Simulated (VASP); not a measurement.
# MnW (R-3m) in VASP: a series of runs

The runs below take MnW through single point, with PBE.

All numbers are computed with VASP 6.6.1; they aren't measurements. Logs are shortened: lines on timing, memory, paths and dates and some standing lists are left out, and cuts for length are marked.

## (1) The cell of the first run

It takes space group R-3m (No. 166, trigonal). The conventional cell has a = 2.789 Å, b = 2.789 Å, c = 12.629 Å, α = 90.00°, β = 90.00°, γ = 120.00°. Within 3.5 Å of Mn (site symmetry -3m) lie 6 W at 2.65 Å and 6 Mn at 2.79 Å. Within 3.5 Å of W (site symmetry -3m) lie 6 Mn at 2.65 Å and 6 W at 2.79 Å.

## (2) Single point, PBE, collinear spin, ferromagnetic start

INCAR reads:

```
ALGO = Normal ; EDIFF = 1E-7
ENCUT = 520 ; GGA = PE
ISIF = 2 ; ISMEAR = 0
ISPIN = 2 ; LASPH = True
LCHARG = False ; LMAXMIX = 4
LORBIT = 11 ; LREAL = False
LWAVE = False ; MAGMOM = 5 0
NBANDS = 24 ; NELM = 150
PREC = Accurate ; SIGMA = 0.1
```

KPOINTS reads:

```
k-points
0
Gamma
  18 18 18
```

POSCAR reads:

```
MnW
1.0
   -1.7729836481     -1.7729836481     -3.7452693890
   -1.7729836481     -3.7452693890     -1.7729836481
   -3.7452693890     -1.7729836481     -1.7729836481
Mn W
1 1
Direct
    0.0000000000      0.0000000000      0.0000000000
    0.5000000000      0.5000000000      0.5000000000
```

Potentials or basis: VASP PAW PBE potentials, release 64 (Mn_pv, W_sv).

Launch:

```sh
$ cat potpaw_PBE.64/Mn_pv/POTCAR potpaw_PBE.64/W_sv/POTCAR > POTCAR
$ mpirun -np 1 vasp_std > vasp.out
```

OUTCAR:

```text
EDIFF = 1E-7
   ENCUT = 520
   GGA = PE
   ISIF = 2
   ISMEAR = 0
   ISPIN = 2
   LASPH = True
   LORBIT = 11
   LREAL = False
   NELM = 150
   PREC = Accurate

 ion  position               nearest neighbor table
   1  0.000  0.000  0.000-   2 2.65   2 2.65   2 2.65   2 2.65   2 2.65   2 2.65
   2  0.500  0.500  0.500-   1 2.65   1 2.65   1 2.65   1 2.65   1 2.65   1 2.65

  LATTYP: Found a trigonal (rhomboedric) cell.
 ALAT       =     4.5071038183
 COS(alpha) =     0.8085106848

  Lattice vectors:

 A1 = (  -1.7729836481,  -1.7729836481,  -3.7452693890)
 A2 = (  -1.7729836481,  -3.7452693890,  -1.7729836481)
 A3 = (  -3.7452693890,  -1.7729836481,  -1.7729836481)

Analysis of symmetry for initial positions (statically):
=====================================================================
 Subroutine PRICEL returns:
 Original cell was already a primitive cell.

 Routine SETGRP: Setting up the symmetry group for a
 trigonal (rhombohedral) supercell.

 Subroutine GETGRP returns: Found 12 space group operations
 (whereof 12 operations were pure point group operations)
 out of a pool of 12 trial point group operations.

The static configuration has the point symmetry D_3d.

Analysis of symmetry for dynamics (positions and initial velocities):
=====================================================================
 Subroutine PRICEL returns:
 Original cell was already a primitive cell.

 Routine SETGRP: Setting up the symmetry group for a
 trigonal (rhombohedral) supercell.

 Subroutine GETGRP returns: Found 12 space group operations
 (whereof 12 operations were pure point group operations)
 out of a pool of 12 trial point group operations.

The dynamic configuration has the point symmetry D_3d.

Analysis of structural, dynamic, and magnetic symmetry:
=====================================================================
 Subroutine PRICEL returns:
 Original cell was already a primitive cell.

 Routine SETGRP: Setting up the symmetry group for a
 trigonal (rhombohedral) supercell.

 Subroutine GETGRP returns: Found 12 space group operations
 (whereof 12 operations were pure point group operations)
 out of a pool of 12 trial point group operations.

The overall configuration has the point symmetry D_3d.

 Subroutine INISYM returns: Found 12 space group operations
 (whereof 12 operations are pure point group operations),
 and found     1 'primitive' translations

----------------------------------------------------------------------------------------

                                     Primitive cell

  volume of cell :      28.3623

  direct lattice vectors                    reciprocal lattice vectors
    -1.772983648 -1.772983648 -3.745269389     0.123291660  0.123291660 -0.383734264
    -1.772983648 -3.745269389 -1.772983648     0.123291660 -0.383734264  0.123291660
    -3.745269389 -1.772983648 -1.772983648    -0.383734264  0.123291660  0.123291660

  length of vectors
     4.507103818  4.507103818  4.507103818     0.421489801  0.421489801  0.421489801

  position of ions in fractional coordinates (direct lattice)
     0.000000000  0.000000000  0.000000000
     0.500000000  0.500000000  0.500000000

  ion indices of the primitive-cell ions
   primitive index   ion index
                 1           1
                 2           2

----------------------------------------------------------------------------------------

 KPOINTS: k-points

Automatic generation of k-mesh.
 Grid dimensions read from file:
 generate k-points for:   18   18   18

 Generating k-lattice:

  Cartesian coordinates                     Fractional coordinates (reciprocal lattice)
     0.006849537  0.006849537 -0.021318570     0.055555556  0.000000000  0.000000000
     0.006849537 -0.021318570  0.006849537     0.000000000  0.055555556  0.000000000
    -0.021318570  0.006849537  0.006849537     0.000000000  0.000000000  0.055555556

  Length of vectors
     0.023416100  0.023416100  0.023416100

  Shift w.r.t. Gamma in fractional coordinates (k-lattice)
     0.000000000  0.000000000  0.000000000

 Subroutine IBZKPT returns following result:
 ===========================================

 Found    580 irreducible k-points:

 Following reciprocal coordinates:
            Coordinates               Weight
  0.000000  0.000000  0.000000      1.000000
  0.055556  0.000000  0.000000      6.000000
  0.111111  0.000000  0.000000      6.000000
  0.166667  0.000000  0.000000      6.000000
  0.222222  0.000000  0.000000      6.000000
  0.277778  0.000000  0.000000      6.000000
[... 16 lines left out ...]
 -0.277778  0.055556  0.000000     12.000000
 -0.222222  0.055556  0.000000     12.000000
 [... further k-points ...]
   k-points           NKPTS =    580   k-points in BZ     NKDIM =    580   number of bands    NBANDS=     24
   number of dos      NEDOS =    301   number of ions     NIONS =      2
   total plane-waves  NPLWV =  46656
   dimension x,y,z NGX =    36 NGY =   36 NGZ =   36
   dimension x,y,z NGXF=    72 NGYF=   72 NGZF=   72
   ions per type =               1   1
   NGX,Y,Z   is equivalent  to a cutoff of  13.28, 13.28, 13.28 a.u.
   NGXF,Y,Z  is equivalent  to a cutoff of  26.56, 26.56, 26.56 a.u.
 SYSTEM =  unknown system
   PREC   = accura    normal or accurate (medium, high low for compatibility)
   ISTART =      0    job   : 0-new  1-cont  2-samecut
   ICHARG =      2    charge: 1-file 2-atom 10-const
   ISPIN  =      2    spin polarized calculation?
   LNONCOLLINEAR =      F non collinear calculations
   LSORBIT =      F    spin-orbit coupling
   LASPH  =      T    aspherical Exc in radial PAW
   ENCUT  =  520.0 eV  38.22 Ry    6.18 a.u.   8.38  8.38  8.38*2*pi/ulx,y,z
   NELM   =    150;   NELMIN=  2; NELMDL= -5     # of ELM steps
   EDIFF  = 0.1E-06   stopping-criterion for ELM
   LREAL  =      F    real-space projection
   EDIFFG = 0.1E-05   stopping-criterion for IOM
   NSW    =      0    number of steps for IOM
   IBRION =     -1    ionic relax: 0-MD 1-quasi-New 2-CG
   NFREE  =      0    steps in history (QN), initial steepest desc. (CG)
   ISIF   =      2    stress and relaxation
   ISYM   =      2    0-nonsym 1-usesym 2-fastsym
   POTIM  = 0.5000    time-step for ionic-motion
   TEBEG  =    0.0;   TEEND  =   0.0 temperature during run
   PSTRESS=    0.0 pullay stress
   NELECT =      27.0000    total number of electrons
   NUPDOWN=      -1.0000    fix difference up-down
   EMIN   =  10.00;   EMAX   =-10.00  energy-range for DOS
   EFERMI =   0.00;   METHOD = LEGACY
   ISMEAR =     0;   SIGMA  =   0.10  broadening in eV -4-tet -1-fermi 0-gaus
   EFERMI_NEDOS =   21; number of points for ismear=-14 and -15
   IALGO  =     38    algorithm
   IMIX   =      4    mixing-type and parameters
     AMIX     =   0.40;   BMIX     =  1.00
     AMIX_MAG =   1.60;   BMIX_MAG =  1.00
  volume/ion in A,a.u.               =      14.18        95.70
  Fermi-wavevector in a.u.,A,eV,Ry     =   1.610457  3.043322 35.287685  2.593572
  Thomas-Fermi vector in A             =   2.706004
   LORBIT       =     11    0 simple, 1 ext, 2 COOP (PROOUT), +10 PAW based schemes
   GGA     = PE    functional components
   LHFCALC =     F    Hartree Fock is set to
   AEXX    =    0.0000 exact exchange contribution
   IVDW    =     0    specifies the selected vdW correction
   LEPSILON=     F    determine dielectric tensor
   LRPA    =     F    only Hartree local field effects (RPA)
 spin polarized calculation
 Gauss-broadening in eV      SIGMA  =   0.10
  energy-cutoff  :      520.00
  volume of cell :       28.36
 maximum number of plane-waves:       776
 NGX is ok and might be reduce to    36

 number of electron      27.0000004 magnetization       1.5011395

 Free energy of the ion-electron system (eV)
  ---------------------------------------------------
  ext. energy  EPLUGINS =         0.00000000
  ---------------------------------------------------
  free energy    TOTEN  =       -21.21047221 eV

  energy without entropy =      -21.19992042  energy(sigma->0) =      -21.20519631

 E-fermi :   9.9541     XC(G=0): -13.3793

 val. band max:        9.9528585540   @ k =  -0.3889   0.3889   0.3333
 cond. band min:       9.9548177611   @ k =  -0.4444  -0.4444   0.1667
 fundamental gap:      0.0019592070
 Fermi energy:         9.9541018046

 spin component 1

 k-point     1 :       0.0000    0.0000    0.0000
  band No.  band energies     occupation
      1     -63.6721      1.00000
      2     -38.6641      1.00000
      3     -38.5927      1.00000
      4     -38.5927      1.00000
      5     -27.9263      1.00000
      6     -27.3367      1.00000
[... 16 lines left out ...]
     23      28.4636      0.00000
     24      28.4636      0.00000

 k-point     2 :       0.0556    0.0000    0.0000
  band No.  band energies     occupation
      1     -63.6693      1.00000
      2     -38.6631      1.00000
      3     -38.5979      1.00000
      4     -38.5940      1.00000
      5     -27.9223      1.00000
      6     -27.3717      1.00000
[... 16 lines left out ...]
     23      28.0107      0.00000
     24      28.4965      0.00000

 k-point     3 :       0.1111    0.0000    0.0000
  band No.  band energies     occupation
      1     -63.6611      1.00000
      2     -38.6602      1.00000
      3     -38.6130      1.00000
      4     -38.5977      1.00000
      5     -27.9108      1.00000
      6     -27.4715      1.00000
[... 16 lines left out ...]
     23      27.1212      0.00000
     24      28.5405      0.00000
[... 514 lines left out ...]
 k-point    23 :      -0.2778    0.0556    0.0000
  band No.  band energies     occupation
      1     -63.6075      1.00000
      2     -38.7084      1.00000
      3     -38.6414      1.00000
      4     -38.6235      1.00000
      5     -28.0823      1.00000
      6     -27.8335      1.00000
[... 16 lines left out ...]
     23      26.1056      0.00000
     24      27.9053      0.00000

 k-point    24 :      -0.2222    0.0556    0.0000
  band No.  band energies     occupation
      1     -63.6235      1.00000
      2     -38.6800      1.00000
      3     -38.6471      1.00000
      4     -38.6159      1.00000
      5     -27.9051      1.00000
      6     -27.8564      1.00000
[... 16 lines left out ...]
     23      27.0577      0.00000
     24      28.0820      0.00000

 [... further k-points ...]

 spin component 2

 k-point     1 :       0.0000    0.0000    0.0000
  band No.  band energies     occupation
      1     -63.7337      1.00000
      2     -36.9890      1.00000
      3     -36.7698      1.00000
      4     -36.7698      1.00000
      5     -28.0365      1.00000
      6     -27.4039      1.00000
[... 16 lines left out ...]
     23      28.7355      0.00000
     24      28.7355      0.00000

 k-point     2 :       0.0556    0.0000    0.0000
  band No.  band energies     occupation
      1     -63.7309      1.00000
      2     -36.9878      1.00000
      3     -36.7754      1.00000
      4     -36.7711      1.00000
      5     -28.0327      1.00000
      6     -27.4389      1.00000
[... 16 lines left out ...]
     23      28.2977      0.00000
     24      28.7832      0.00000

 k-point     3 :       0.1111    0.0000    0.0000
  band No.  band energies     occupation
      1     -63.7227      1.00000
      2     -36.9844      1.00000
      3     -36.7915      1.00000
      4     -36.7750      1.00000
      5     -28.0216      1.00000
      6     -27.5388      1.00000
[... 16 lines left out ...]
     23      27.3506      0.00000
     24      28.8682      0.00000
[... 514 lines left out ...]
 k-point    23 :      -0.2778    0.0556    0.0000
  band No.  band energies     occupation
      1     -63.6691      1.00000
      2     -36.9621      1.00000
      3     -36.8943      1.00000
      4     -36.8027      1.00000
      5     -28.1494      1.00000
      6     -27.9468      1.00000
[... 16 lines left out ...]
     23      26.2786      0.00000
     24      28.0598      0.00000

 k-point    24 :      -0.2222    0.0556    0.0000
  band No.  band energies     occupation
      1     -63.6851      1.00000
      2     -36.9688      1.00000
      3     -36.8638      1.00000
      4     -36.7945      1.00000
      5     -27.9722      1.00000
      6     -27.9689      1.00000
[... 16 lines left out ...]
     23      27.1440      0.00000
     24      28.1521      0.00000

 [... further k-points ...]

------------------------ aborting loop because EDIFF is reached ----------------------------------------

  FORCE on cell =-STRESS in cart. coord.  units (eV):
  Direction    XX          YY          ZZ          XY          YZ          ZX
  --------------------------------------------------------------------------------------
  -------------------------------------------------------------------------------------
  Total        0.0848787      0.0848787      0.0848787     -0.0070300     -0.0070300     -0.0070300
  in kB        4.7947778      4.7947778      4.7947778     -0.3971240     -0.3971240     -0.3971240
  external PRESSURE =       4.7947778 kB  Pullay stress =       0.0000000 kB

 VOLUME and BASIS-vectors are now :
 -----------------------------------------------------------------------------
  energy-cutoff  :      520.00
  volume of cell :       28.36
      direct lattice vectors                 reciprocal lattice vectors
    -1.772983648 -1.772983648 -3.745269389     0.123291660  0.123291660 -0.383734264
    -1.772983648 -3.745269389 -1.772983648     0.123291660 -0.383734264  0.123291660
    -3.745269389 -1.772983648 -1.772983648    -0.383734264  0.123291660  0.123291660

 POSITION                                       TOTAL-FORCE (eV/Angst)
 -----------------------------------------------------------------------------------
      0.00000      0.00000      0.00000         0.000000     -0.000000     -0.000000
     -3.64562     -3.64562     -3.64562        -0.000000      0.000000      0.000000
 -----------------------------------------------------------------------------------
    total drift:                               -0.000000     -0.000000     -0.000000

  FREE ENERGIE OF THE ION-ELECTRON SYSTEM (eV)
  ---------------------------------------------------
  free  energy   TOTEN  =       -21.2104722051 eV

  energy  without entropy=      -21.1999204237  energy(sigma->0) =      -21.20519631

 total charge

# of ion       s       p       d       tot
------------------------------------------
    1        0.368   6.327   5.086  11.781
    2        2.434   6.319   3.359  12.113
--------------------------------------------------
tot          2.803  12.646   8.445  23.894

 magnetization (x)

# of ion       s       p       d       tot
------------------------------------------
    1        0.004   0.005   1.641   1.650
    2       -0.009  -0.016  -0.128  -0.152
--------------------------------------------------
tot         -0.004  -0.011   1.513   1.497
```

Run time: 15 min. Hardware: 1 thread of Intel Xeon 6975P-C (Granite Rapids), shared host; peak memory 0.72 GiB.

Results:

- Free energy: -21.2105 eV
- Pressure: 0.5 GPa
- Net moment: 1.50 μB per cell
- Site moments: Mn +1.65; W -0.15 μB
- Valence electrons inside the program's atomic spheres: Mn 11.78; W 12.11

Levels at points of the mesh, in eV from the Fermi level:
Spin up:
```
           k point  band 11  band 12  band 13  band 14  band 15  band 16  band 17  band 18
(0.00, 0.00, 0.00)    -1.73    -1.57    -1.57    -0.71     0.90     0.90     1.33     4.01
(0.50, 0.00, 0.00)    -2.37    -1.58    -1.06    -0.90     0.25     1.53     3.08     5.71
(0.50, 0.50, 0.00)    -1.83    -0.94     0.15     0.20     1.23     3.15     3.54     3.74
(0.50, 0.50, 0.50)    -1.39    -1.39    -1.15    -0.54    -0.54    -0.19    -0.19     3.05
```
Spin down:
```csv
k point,band 9,band 10,band 11,band 12,band 13,band 14,band 15,band 16,band 17,band 18
"(0.00, 0.00, 0.00)",-4.70,-1.01,-1.01,-0.48,-0.48,0.38,1.38,1.89,1.89,4.17
"(0.50, 0.00, 0.00)",-3.44,-2.22,-1.40,-1.13,-0.33,0.55,1.40,2.04,4.16,5.64
"(0.50, 0.50, 0.00)",-4.73,-3.33,-0.95,0.28,0.30,2.03,2.70,3.24,3.98,4.29
"(0.50, 0.50, 0.50)",-4.93,-1.26,-0.49,-0.26,-0.26,0.13,0.13,1.06,1.06,2.88
```

Caveat: spin-orbit coupling is left out, which moves the levels of the heavy elements.

## (3) Single point, PBE, collinear spin, ferromagnetic start

INCAR reads:

```
SYSTEM = MnW
PREC = Accurate
ENCUT = 520
EDIFF = 1E-6
ISMEAR = 0
SIGMA = 0.1
LREAL = .FALSE.
LASPH = .TRUE.
NELM = 150
ALGO = Normal
ISIF = 2
LWAVE = .FALSE.
LCHARG = .FALSE.
ISPIN = 2
MAGMOM = 4 0
LORBIT = 11
LMAXMIX = 4
GGA = PE
NBANDS = 24
```

KPOINTS reads:

```
regular mesh
0
G
  18 18 18
  0 0 0
```

POSCAR is that of step 2.

Potentials or basis: VASP PAW PBE potentials, release 64 (Mn_pv, W_sv).

Launch:

```sh
$ cat potpaw_PBE.64/Mn_pv/POTCAR potpaw_PBE.64/W_sv/POTCAR > POTCAR
$ mpirun -np 1 vasp_std > vasp.out
```

Wall time 49 min (1 thread of Oxide Virtual Turin-like, shared host); peak memory 0.68 GiB.

The run converged. Its results:

```yaml
Free_energy: -21.2105 eV
Pressure: 0.5 GPa
Net_moment: 1.50 μB per cell
Site_moments: Mn +1.65; W -0.15 μB
Valence_electrons_inside_the_program's_atomic_spheres: Mn 11.78; W 12.11
```

Levels at points of the mesh, in eV from the Fermi level:
Spin up:
| k point | band 10 | band 11 | band 12 | band 13 | band 14 | band 15 | band 16 | band 17 | band 18 | band 19 |
| --- | --- | --- | --- | --- | --- | --- | --- | --- | --- | --- |
| (0.00, 0.00, 0.00) | -1.73 | -1.73 | -1.57 | -1.57 | -0.71 | 0.90 | 0.90 | 1.33 | 4.01 | 4.01 |
| (0.50, 0.00, 0.00) | -3.29 | -2.37 | -1.58 | -1.06 | -0.90 | 0.25 | 1.53 | 3.08 | 5.71 | 7.61 |
| (0.50, 0.50, 0.00) | -3.86 | -1.83 | -0.94 | 0.15 | 0.20 | 1.23 | 3.15 | 3.54 | 3.74 | 5.76 |
| (0.50, 0.50, 0.50) | -1.76 | -1.39 | -1.39 | -1.15 | -0.54 | -0.54 | -0.19 | -0.19 | 3.05 | 3.05 |
Spin down:
```csv
k point,band 9,band 10,band 11,band 12,band 13,band 14,band 15,band 16,band 17,band 18
"(0.00, 0.00, 0.00)",-4.70,-1.01,-1.01,-0.48,-0.48,0.38,1.38,1.89,1.89,4.17
"(0.50, 0.00, 0.00)",-3.44,-2.22,-1.40,-1.13,-0.33,0.55,1.40,2.04,4.16,5.64
"(0.50, 0.50, 0.00)",-4.72,-3.33,-0.95,0.28,0.30,2.03,2.70,3.24,3.98,4.29
"(0.50, 0.50, 0.50)",-4.93,-1.26,-0.49,-0.26,-0.26,0.13,0.13,1.06,1.06,2.88
```

Caveat: spin-orbit coupling is left out, which moves the levels of the heavy elements.
